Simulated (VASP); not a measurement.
# Ni (I4/mmm) in VASP: single point with PBEsol

Aim: the single point of Ni with PBEsol.

All numbers are computed with VASP 6.6.1; they aren't measurements. Logs are shortened: lines on timing, memory, paths and dates and some standing lists are left out, and cuts for length are marked.

## 1. The cell of the first run

The structure is tetragonal, space group I4/mmm (No. 139). Conventional cell: a = 2.546 Å, b = 2.546 Å, c = 2.989 Å, α = 90.00°, β = 90.00°, γ = 90.00°. Ni (site symmetry 4/mmm) has 14 Ni at 2.34 to 2.99 Å within 3.1 Å.

## 2. Single point, PBEsol, collinear spin, ferromagnetic start (strain -0.080 along x and y, +0.080 along z)

Contents of INCAR:

```
SYSTEM = Ni
  ALGO = Normal
  EDIFF = 1E-6
  ENCUT = 520
  GGA = PS
  ISIF = 2
  ISMEAR = 0
  ISPIN = 2
  LASPH = .True.
  LCHARG = .False.
  LMAXMIX = 4
  LORBIT = 11
  LREAL = .False.
  LWAVE = .False.
  MAGMOM = 0.5
  NBANDS = 15
  NELM = 150
  PREC = Accurate
  SIGMA = 0.15
```

Contents of KPOINTS:

```
k-points
0
Gamma
  24 24 24
  0 0 0
```

Contents of POSCAR:

```
Ni
1.0
   -1.2730182324      1.2730182324      1.4944127076
    1.2730182324     -1.2730182324      1.4944127076
    1.2730182324      1.2730182324     -1.4944127076
Ni
1
Direct
    0.0000000000      0.0000000000      0.0000000000
```

Potentials or basis: VASP PAW PBE potentials, release 64 (Ni).

On the command line:

```
$ cat potpaw_PBE.64/Ni/POTCAR > POTCAR
$ mpirun -np 1 vasp_std > vasp.out
```

OUTCAR:

```text
SYSTEM = Ni
   EDIFF = 1E-6
   ENCUT = 520
   GGA = PS
   ISIF = 2
   ISMEAR = 0
   ISPIN = 2
   LASPH = .True.
   LORBIT = 11
   LREAL = .False.
   NELM = 150
   PREC = Accurate

 ion  position               nearest neighbor table
   1  0.000  0.000  0.000-

  LATTYP: Found a body centered tetragonal cell.
 ALAT       =     2.5460364648
 C/A-ratio  =     1.1739130435

  Lattice vectors:

 A1 = (  -1.2730182324,   1.2730182324,   1.4944127076)
 A2 = (   1.2730182324,  -1.2730182324,   1.4944127076)
 A3 = (   1.2730182324,   1.2730182324,  -1.4944127076)

Analysis of symmetry for initial positions (statically):
=====================================================================
 Subroutine PRICEL returns:
 Original cell was already a primitive cell.

 Routine SETGRP: Setting up the symmetry group for a
 body centered tetragonal supercell.

 Subroutine GETGRP returns: Found 16 space group operations
 (whereof 16 operations were pure point group operations)
 out of a pool of 16 trial point group operations.

The static configuration has the point symmetry D_4h.

Analysis of symmetry for dynamics (positions and initial velocities):
=====================================================================
 Subroutine PRICEL returns:
 Original cell was already a primitive cell.

 Routine SETGRP: Setting up the symmetry group for a
 body centered tetragonal supercell.

 Subroutine GETGRP returns: Found 16 space group operations
 (whereof 16 operations were pure point group operations)
 out of a pool of 16 trial point group operations.

The dynamic configuration has the point symmetry D_4h.

Analysis of structural, dynamic, and magnetic symmetry:
=====================================================================
 Subroutine PRICEL returns:
 Original cell was already a primitive cell.

 Routine SETGRP: Setting up the symmetry group for a
 body centered tetragonal supercell.

 Subroutine GETGRP returns: Found 16 space group operations
 (whereof 16 operations were pure point group operations)
 out of a pool of 16 trial point group operations.

The overall configuration has the point symmetry D_4h.

 Subroutine INISYM returns: Found 16 space group operations
 (whereof 16 operations are pure point group operations),
 and found     1 'primitive' translations

----------------------------------------------------------------------------------------

                                     Primitive cell

  volume of cell :       9.6872

  direct lattice vectors                    reciprocal lattice vectors
    -1.273018232  1.273018232  1.494412708     0.000000000  0.392767352  0.334579596
[... 117 lines left out ...]
  energy-cutoff  :      520.00
  volume of cell :        9.69
 maximum number of plane-waves:       273
 NGX is ok and might be reduce to    18

 number of electron      10.0000007 magnetization       0.5413500

 Free energy of the ion-electron system (eV)
  ---------------------------------------------------
  ext. energy  EPLUGINS =         0.00000000
  ---------------------------------------------------
  free energy    TOTEN  =        -6.04088701 eV

  energy without entropy =       -6.02271079  energy(sigma->0) =       -6.03179890

 E-fermi :  10.8503     XC(G=0): -14.1361

 val. band max:       10.8490300004   @ k =   0.3333   0.2500   0.2083
 cond. band min:      10.8511818120   @ k =   0.2500   0.2500   0.2083
 fundamental gap:      0.0021518116
 Fermi energy:        10.8503208427

 spin component 1

 k-point     1 :       0.0000    0.0000    0.0000
  band No.  band energies     occupation
      1       1.0312      1.00000
      2       8.0160      1.00000
      3       8.0160      1.00000
      4       8.8535      1.00000
      5       9.1367      1.00000
      6      10.0738      1.00000
      7      36.3898      0.00000
      8      39.4296      0.00000
      9      39.4296      0.00000
     10      42.9672      0.00000
     11      43.3756      0.00000
     12      44.8040      0.00000
     13      44.8040      0.00000
     14      45.4810      0.00000
[... 403 lines left out ...]
      4       9.8009      1.00000
      5      10.3186      1.00000
      6      11.1947      0.00058
      7      17.8600      0.00000
      8      32.0215      0.00000
      9      34.1893      0.00000
     10      38.4702      0.00000
     11      42.0616      0.00000
     12      43.5289      0.00000
     13      50.0858      0.00000
     14      55.4381      0.00000
     15      57.1998      0.00000

 [... further k-points ...]

 spin component 2

 k-point     1 :       0.0000    0.0000    0.0000
  band No.  band energies     occupation
      1       1.0360      1.00000
      2       8.6538      1.00000
      3       8.6538      1.00000
      4       9.4186      1.00000
      5       9.7188      1.00000
      6      10.5655      0.99637
      7      36.3180      0.00000
      8      39.3863      0.00000
      9      39.3863      0.00000
     10      43.0508      0.00000
     11      43.4095      0.00000
     12      44.9641      0.00000
     13      44.9641      0.00000
     14      45.4196      0.00000
[... 403 lines left out ...]
      4      10.0748      1.00000
      5      10.8543      0.48503
      6      11.6762      0.00000
      7      18.2218      0.00000
      8      32.0002      0.00000
      9      34.2910      0.00000
     10      38.5688      0.00000
     11      42.1552      0.00000
     12      43.5710      0.00000
     13      50.1801      0.00000
     14      55.8311      0.00000
     15      58.1561      0.00000

 [... further k-points ...]
[... 5 lines left out ...]
  --------------------------------------------------------------------------------------
  -------------------------------------------------------------------------------------
  Total        0.9633753      0.9633753      1.6761663      0.0000000      0.0000000      0.0000000
  in kB      159.3332077    159.3332077    277.2221275      0.0000000      0.0000000      0.0000000
  external PRESSURE =     198.6295143 kB  Pullay stress =       0.0000000 kB

 VOLUME and BASIS-vectors are now :
 -----------------------------------------------------------------------------
  energy-cutoff  :      520.00
  volume of cell :        9.69
      direct lattice vectors                 reciprocal lattice vectors
    -1.273018232  1.273018232  1.494412708     0.000000000  0.392767352  0.334579596
     1.273018232 -1.273018232  1.494412708     0.392767352  0.000000000  0.334579596
     1.273018232  1.273018232 -1.494412708     0.392767352  0.392767352  0.000000000

 POSITION                                       TOTAL-FORCE (eV/Angst)
 -----------------------------------------------------------------------------------
      0.00000      0.00000      0.00000         0.000000     -0.000000      0.000000
 -----------------------------------------------------------------------------------
    total drift:                                0.000000      0.000000      0.000000

  FREE ENERGIE OF THE ION-ELECTRON SYSTEM (eV)
  ---------------------------------------------------
  free  energy   TOTEN  =        -6.0408870062 eV

  energy  without entropy=       -6.0227107926  energy(sigma->0) =       -6.03179890

 total charge

# of ion       s       p       d       tot
------------------------------------------
    1        0.551   0.611   8.388   9.551

 magnetization (x)

# of ion       s       p       d       tot
------------------------------------------
    1       -0.005  -0.020   0.566   0.541
```

stdout:

```text
POSCAR found type information on POSCAR Ni
 POSCAR found :  1 types and       1 ions
 scaLAPACK will be used
 -----------------------------------------------------------------------------
|                                                                             |
|                                                                             |
|     You enforced a specific xc type in the INCAR file but a different       |
|     I HOPE YOU KNOW WHAT YOU ARE DOING!                                     |
|                                                                             |
 -----------------------------------------------------------------------------

 LDA part: xc-table for (Slater+PW92), standard interpolation
 POSCAR, INCAR and KPOINTS ok, starting setup
 FFT: planning ... GRIDC
 FFT: planning ... GRID_SOFT
 FFT: planning ... GRID
 WAVECAR not read
 entering main loop
```

Run time: 2.1 min. Hardware: 1 thread of Intel Xeon 6975P-C (Granite Rapids), shared host; peak memory 0.32 GiB.

What came out:

```
Free energy                                           : -6.0409 eV
Pressure                                              : 19.9 GPa
Net moment                                            : 0.54 μB per cell
Site moments                                          : Ni +0.54 μB
Valence electrons inside the program's atomic spheres : Ni 9.55
```

Stress tensor (GPa, compression positive):
```
15.93  0.00  0.00
 0.00 15.93  0.00
 0.00  0.00 27.72
```

Caveat: the cell differs from its parent crystal (strain -0.080 along x and y, +0.080 along z); the stress differs along the axes, from 16 to 28 GPa; the PAW data sets were made with another functional, which shifts forces and pressure a little.
